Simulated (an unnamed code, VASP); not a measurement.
## One calculation of PbS, two programs

The input INCAR:

```
  PREC = Accurate
  ENCUT = 500
  EDIFF = 1E-6
  ISMEAR = -1
  SIGMA = 0.02
  LREAL = F
  LASPH = T
  NELM = 120
  ALGO = Normal
  ISIF = 2
  LWAVE = F
  LCHARG = F
  GGA = PE
  NBANDS = 28
  GGA_COMPAT = F
```

File KPOINTS:

```
Automatic mesh
0
Gamma
  6 6 2
```

File POSCAR:

```
PbS
1.0
    2.9092439003     -2.9092444636     -0.0000050425
    2.9092439003      2.9092444636     -0.0000050425
   -2.0466042828      0.0000000000     21.7468703202
Pb S
2 2
Direct
    0.7360758266      0.7158103804      0.9316040433
    0.2841896196      0.2639241734      0.0683959567
    0.2411026898      0.2207681360      0.9457972124
    0.7792318640      0.7588973102      0.0542027876
```

Input for the unnamed code:

```yaml
crystal:
  lattice:
    - [2.9092439003, -2.9092444636, -5.0425e-06]
    - [2.9092439003, 2.9092444636, -5.0425e-06]
    - [-2.0466042828, 0.0, 21.7468703202]
  atoms:
    - { symbol: Pb, position: [0.7360758266, 0.7158103804, 0.9316040433] }
    - { symbol: Pb, position: [0.2841896196, 0.2639241734, 0.0683959567] }
    - { symbol: S, position: [0.2411026898, 0.220768136, 0.9457972124] }
    - { symbol: S, position: [0.779231864, 0.7588973102, 0.0542027876] }
kpoints:
  mp_grid: { grid: [6, 6, 2] }
  band_path:
    path:
      - [0.0, 0.0, 0.0]
      - [0.0, 0.0, 0.5]
      - [-0.4959193223, 0.4959193223, 0.5]
      - [-0.5040806777, -0.4959193223, 0.5]
      - [-0.5, -0.5, 0.5]
      - [-0.5, 0.5, 0.0]
      - [-0.5, 0.0, 0.5]
      - [-0.5, 0.0, 0.0]
      - [-0.4, 0.0, 0.4]
      - [0.0, 0.398438, 0.0]
    npoints: 1
hamiltonian:
  xc: pbe
scf:
  occupations: { method: fermi_dirac, width: 0.02 }
  n_extra_bands: 5
output:
  forces: true
  stress: true
  eigenvalues: true
```

Change from the starting cell: hydrostatic strain -1.9%.

Alike in both runs: task single point; functional PBE; k mesh 6 × 6 × 2; occupations fermi-dirac, width 0.02 eV; no spin polarisation.

|  | VASP | unnamed code |
| --- | --- | --- |
| version | VASP 6.6.1 | unnamed code |
| potentials or method | VASP PAW PBE potentials, release 64 (Pb_d, S) | plane waves, PAW |
| plane-wave cutoff (eV) | 500 | 420 |
| valence electrons in the cell | 40 | 40 |

The unnamed code gave:

| Property | Result |
| --- | --- |
| gap on the k mesh at the Fermi level (eV) | 1.65 |
| rms of the force components (eV/Å) | 0.105 |

Question: Estimate VASP's values.

Answer: gap on the k mesh at the Fermi level (eV): 1.65; rms of the force components (eV/Å): 0.104.

Atom by atom the forces differ by 0.003 eV/Å (rms over components).

Spin-orbit coupling is off throughout.

Cost of the runs:

- unnamed code: 6.5 s of wall time on 4 threads of an Arm Neoverse V2, started by `dft run input.yaml --threads 4 --pin off --max-ram 4608MiB --backend cpu --events-out ev --progress --plain --runs-dir out`.

Each time is that of a single run on a shared host, so it is rough. A time includes anything else that the run computed. The unnamed code was a development build. These times show the scale of the cost.
